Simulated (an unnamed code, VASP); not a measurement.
# C in VASP and in the unnamed code

POSCAR

```
C
1.0
    2.4558907252      0.0000000000      0.0000000000
   -1.2279453626      2.1268637570      0.0000000000
    0.0000000000      0.0000000000      6.8382920159
C
4
Direct
    0.0000000000      0.0000000000      0.0025000000
    0.0000000000      0.0000000000      0.5025000000
    0.3333333333      0.6666666667      0.0025000000
    0.6666666667      0.3333333333      0.5025000000
```

The input INCAR.step1:

```
SYSTEM = C
ALGO = Normal
EDIFF = 1E-4
ENCUT = 520
GGA = PE
ISMEAR = 0
LASPH = .True.
LCHARG = .False.
LREAL = .False.
LWAVE = .True.
NBANDS = 16
NELM = 100
PREC = Accurate
SIGMA = 0.15
```

INCAR.step2

```
SYSTEM = C
ALGO = Normal
EDIFF = 1E-7
ENCUT = 520
ISIF = 2
ISMEAR = 0
ISTART = 1
LASPH = .True.
LCHARG = .True.
LELF = .True.
LMIXTAU = .True.
LREAL = .False.
LVHAR = .True.
LWAVE = .False.
METAGGA = R2SCAN
NBANDS = 16
NELM = 100
PREC = Accurate
SIGMA = 0.15
```

File KPOINTS:

```
k-points
0
Gamma
  24 24 8
  0 0 0
```

Input for the unnamed code:

```yaml
crystal:
  lattice:
    - [2.4558907252, 0.0, 0.0]
    - [-1.2279453626, 2.126863757, 0.0]
    - [0.0, 0.0, 6.8382920159]
  atoms:
    - { symbol: C, position: [0.0, 0.0, 0.0025] }
    - { symbol: C, position: [0.0, 0.0, 0.5025] }
    - { symbol: C, position: [0.3333333333, 0.6666666667, 0.0025] }
    - { symbol: C, position: [0.6666666667, 0.3333333333, 0.5025] }
basis:
  ecutwfc: 500
kpoints:
  mp_grid: { grid: [24, 24, 8] }
hamiltonian:
  xc: r2scan
scf:
  occupations: { method: gaussian, width: 0.15 }
output:
  forces: true
  stress: true
  eigenvalues: true
```

Change from the starting cell: strain -0.0300 x Voigt [0, 0, 1, 0, 0, 0], atoms carried along.

Alike in both runs: task single point; functional r2SCAN; k mesh 24 × 24 × 8; occupations gaussian, width 0.15 eV; no spin polarisation.

|  | VASP | unnamed code |
| --- | --- | --- |
| version | VASP 6.6.1 | unnamed code |
| potentials or method | VASP PAW PBE potentials, release 64 (C) | scalar-relativistic, plane waves, PAW |
| plane-wave cutoff (eV) | 520 | 500 |
| valence electrons in the cell | 16 | 16 |

|  | VASP | unnamed code | unnamed code less VASP |
| --- | --- | --- | --- |
| gap on the k mesh at the Fermi level (eV) | none | none | - |
| pressure (GPa) | 0.9 | 0.2 | -0.67 |
| traceless stress, the component that is largest in VASP (GPa) | -0.14 | 0.64 | +0.773 |

VASP's potentials were made for PBE, not for r2SCAN. A gap of «none» marks a metal or a gap that the smearing closes.

Run times:

|  | VASP | unnamed code |
| --- | --- | --- |
| wall time | not given | 11 s |
| run on | 1 core | 1 thread |
| processor | Intel Xeon Platinum 8488C (Sapphire Rapids) | Intel Xeon at 2.7 GHz |
| launch command | `mpirun -np 1 vasp_std > vasp.out` | `dft run input.yaml --threads 1 --pin off --max-ram 2560MiB --backend cpu --events-out ev --progress --plain --runs-dir out` |

Each time is that of a single run on a host shared with other jobs, which can slow it. A time includes anything else that the run computed. The unnamed code was a development build.
